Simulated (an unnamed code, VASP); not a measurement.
One calculation of Be, two programs

```
CELL_PARAMETERS angstrom
2.26460 0.00000 0.00000
-1.13230 1.96120 0.00000
0.00000 0.00000 3.56126
ATOMIC_POSITIONS crystal
Be 0.33333 0.66667 0.25000
Be 0.66667 0.33333 0.75000
```

Alike in both runs: task single point; functional r2SCAN; k mesh 16 × 16 × 9; occupations gaussian, width 1 eV; no spin polarisation.

|  | VASP | unnamed code |
| --- | --- | --- |
| version | VASP 6.6.1 | unnamed code |
| potentials or method | VASP PAW PBE potentials, release 64 (Be) | plane waves (500 eV) with PAW, scalar-relativistic |
| plane-wave cutoff (eV) | 520 | 500 |
| valence electrons in the cell | 4 | 4 |

|  | VASP | unnamed code | unnamed code less VASP |
| --- | --- | --- | --- |
| pressure (GPa) | 0.6 | 0.4 | -0.19 |
| traceless stress, the component that is largest in VASP (GPa) | 0.61 | 0.55 | -0.058 |

VASP's potentials were made for PBE, not for r2SCAN. The functional is the same, so the differences come from potentials, cutoffs and numerics.

Cost of the runs:

- unnamed code: 1.7 s of wall time on 2 threads of an Arm Neoverse V1, started by `dft run input.yaml --threads 2 --pin off --max-ram 5120MiB --backend cpu --events-out ev --progress --plain --runs-dir out`.

Each run was timed once on a shared host, so it is rough. A time includes anything else that the run computed. The unnamed code was a development build.
